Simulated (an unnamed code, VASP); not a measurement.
## GaAs in VASP and in the unnamed code

The input INCAR:

```
SYSTEM = GaAs
PREC     = Accurate       ! precision mode
ENCUT    = 520            ! plane-wave cutoff, eV
EDIFF    = 1E-6           ! SCF threshold, eV
ISMEAR   = 0              ! smearing method
SIGMA    = 0.05           ! smearing width, eV
LREAL    = Auto         
LASPH    = .True.         ! aspherical terms in the spheres
NELM     = 60             ! most SCF steps
ALGO     = Normal         ! electronic algorithm
ISIF     = 2              ! what is computed and relaxed
LWAVE    = .False.        ! write WAVECAR
LCHARG   = .False.        ! write CHGCAR
GGA      = PE             ! functional
NBANDS   = 106            ! bands
KPAR     = 4
```

The input KPOINTS:

```
Automatic mesh
0
Gamma
  6 4 4
  0 0 0
```

POSCAR

```
GaAs
1.0
    5.7453845737      0.0000000000      0.0000000000
    0.0000000000      9.0842506432      0.0000000000
    0.0000000000      0.0000000000      9.0842506432
Ga As
10 10
Direct
    0.0000000000      0.0000000000      0.0000000000
    0.0000000000      0.6000000000      0.2000000000
    0.0000000000      0.4000000000      0.8000000000
    0.5000000000      0.3000000000      0.1000000000
    0.5000000000      0.9000000000      0.3000000000
    0.5000000000      0.1000000000      0.7000000000
    0.5000000000      0.7000000000      0.9000000000
    0.5000000000      0.5000000000      0.5000000000
    0.0000000000      0.2000000000      0.4000000000
    0.0000000000      0.8000000000      0.6000000000
    0.2500000000      0.1000000000      0.2000000000
    0.2500000000      0.7000000000      0.4000000000
    0.7500000000      0.4000000000      0.3000000000
    0.7500000000      0.2000000000      0.9000000000
    0.7500000000      0.8000000000      0.1000000000
    0.7500000000      1.0000000000      0.5000000000
    0.7500000000      0.6000000000      0.7000000000
    0.2500000000      0.5000000000      1.0000000000
    0.2500000000      0.3000000000      0.6000000000
    0.2500000000      0.9000000000      0.8000000000
```

Input for the unnamed code:

```yaml
crystal:
  lattice:
    - [5.7453845737, 0.0, 0.0]
    - [0.0, 9.0842506432, 0.0]
    - [0.0, 0.0, 9.0842506432]
  atoms:
    - { symbol: Ga, position: [0.0, 0.0, 0.0] }
    - { symbol: Ga, position: [0.0, 0.6, 0.2] }
    - { symbol: Ga, position: [0.0, 0.4, 0.8] }
    - { symbol: As, position: [0.25, 0.1, 0.2] }
    - { symbol: As, position: [0.25, 0.7, 0.4] }
    - { symbol: Ga, position: [0.5, 0.3, 0.1] }
    - { symbol: Ga, position: [0.5, 0.9, 0.3] }
    - { symbol: Ga, position: [0.5, 0.1, 0.7] }
    - { symbol: Ga, position: [0.5, 0.7, 0.9] }
    - { symbol: As, position: [0.75, 0.4, 0.3] }
    - { symbol: As, position: [0.75, 0.2, 0.9] }
    - { symbol: Ga, position: [0.5, 0.5, 0.5] }
    - { symbol: As, position: [0.75, 0.8, 0.1] }
    - { symbol: As, position: [0.75, 1.0, 0.5] }
    - { symbol: As, position: [0.75, 0.6, 0.7] }
    - { symbol: Ga, position: [0.0, 0.2, 0.4] }
    - { symbol: Ga, position: [0.0, 0.8, 0.6] }
    - { symbol: As, position: [0.25, 0.5, 1.0] }
    - { symbol: As, position: [0.25, 0.3, 0.6] }
    - { symbol: As, position: [0.25, 0.9, 0.8] }
basis:
  ecutwfc: 420
kpoints:
  mp_grid: { grid: [6, 4, 4] }
hamiltonian:
  xc: pbe
scf:
  occupations: { method: gaussian, width: 0.05 }
output:
  forces: true
  stress: true
  eigenvalues: true
```

Alike in both runs: task single point; functional PBE; k mesh 6 × 4 × 4; occupations gaussian, width 0.05 eV; no spin polarisation.

```csv
,VASP,unnamed code
version,VASP 6.6.1,unnamed code
potentials or method,"VASP PAW PBE potentials, release 64 (Ga_d, As), cutoff 520 eV","scalar-relativistic, plane waves, PAW"
valence electrons in the cell,180,280
```

|  | VASP | unnamed code | unnamed code less VASP |
| --- | --- | --- | --- |
| gap on the k mesh at the Fermi level (eV) | 0.16 | 0.16 | -0.002 |
| least direct gap on the mesh (eV) | 0.16 | 0.16 | -0.002 |
| pressure (GPa) | 0.1 | 0.0 | -0.15 |

VASP's potentials hold 180 valence electrons a cell and the unnamed code's 280, so a difference there can come from the potentials and not from the codes.

How long it took:

- unnamed code: 41 s of wall time on 4 threads of an Intel Xeon Platinum 8259CL (Skylake/Cascade Lake), started by `dft run input.yaml --threads 4 --pin off --max-ram 12288MiB --backend cpu --events-out ev --progress --plain --runs-dir out`.

Each run was timed once on a shared host, so it is rough. A run may also have computed things that aren't shown. The unnamed code was a development build. These times show the scale of the cost.
